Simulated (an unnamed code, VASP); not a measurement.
Au: VASP beside the unnamed code

INCAR

```
SYSTEM = Au
  ALGO = Fast
  EDIFF = 1E-6
  ENCUT = 520
  GGA = PS
  ISIF = 2
  ISMEAR = 0
  LASPH = .TRUE.
  LCHARG = .FALSE.
  LREAL = .FALSE.
  LWAVE = .FALSE.
  NBANDS = 18
  NELM = 60
  PREC = Accurate
  SIGMA = 0.15
```

File KPOINTS:

```
k-points
0
G
  24 24 24
  0 0 0
```

File POSCAR:

```
Au
1.0
    0.0000000000     -2.0419343851     -2.0419343851
   -2.0419343851      0.0000000000     -2.0419343851
    2.0419343851      2.0419343851     -4.0838687702
Au
2
Direct
    0.4964656659      0.4964656659      0.5106030024
    0.0035343341      0.0035343341     -0.0106030024
```

Input for the unnamed code:

```yaml
crystal:
  lattice:
    - [0.0, -2.0419343851, -2.0419343851]
    - [-2.0419343851, 0.0, -2.0419343851]
    - [2.0419343851, 2.0419343851, -4.0838687702]
  atoms:
    - { symbol: Au, position: [0.4964656659, 0.4964656659, 0.5106030024] }
    - { symbol: Au, position: [0.0035343341, 0.0035343341, -0.0106030024] }
basis:
  ecutwfc: 420
kpoints:
  mp_grid: { grid: [24, 24, 24] }
hamiltonian:
  xc: pbesol
scf:
  occupations: { method: gaussian, width: 0.15 }
output:
  forces: true
  stress: true
  eigenvalues: true
  write_density: true
  write_potential: true
  elf: true
  volumetric_format: npy
```

Change from the starting cell: mode 6 (152.2 1/cm) frozen in, largest displacement +0.050 Å.

Alike in both runs: task single point; functional PBEsol; k mesh 24 × 24 × 24; occupations gaussian, width 0.15 eV; no spin polarisation.

|  | VASP | unnamed code |
| --- | --- | --- |
| version | VASP 6.6.1 | unnamed code |
| potentials or method | VASP PAW PBE potentials, release 64 (Au) | scalar-relativistic, plane waves, PAW |
| plane-wave cutoff (eV) | 520 | 420 |
| valence electrons in the cell | 22 | 38 |

```tsv
	VASP	unnamed code	unnamed code less VASP
gap on the k mesh at the Fermi level (eV)	none	none	-
pressure (GPa)	0.6	0.9	+0.27
traceless stress, the component that is largest in VASP (GPa)	0.16	0.16	-0.001
rms of the force components (eV/Å)	0.492	0.494	+0.0019
```

VASP's potentials were made for PBE, not for PBEsol. Atom by atom the forces differ by 0.002 eV/Å (rms over components). A gap of «none» marks a metal or a gap that the smearing closes. VASP's potentials hold 22 valence electrons a cell and the unnamed code's 38, so a difference there can come from the potentials and not from the codes.

Spin-orbit coupling is off throughout.

Cost of the runs:

|  | VASP | unnamed code |
| --- | --- | --- |
| wall time | not given | 56 s |
| run on | 1 core | 2 threads |
| processor | Intel Xeon 8259CL | AMD EPYC (Zen 3) |
| launch command | `mpirun -np 1 vasp_std > vasp.out` | `dft run input.yaml --threads 2 --pin off --max-ram 5120MiB --backend cpu --events-out ev --progress --plain --runs-dir out` |

Each run was timed once on a shared host, so it is rough. A time includes anything else that the run computed. The unnamed code was a development build.
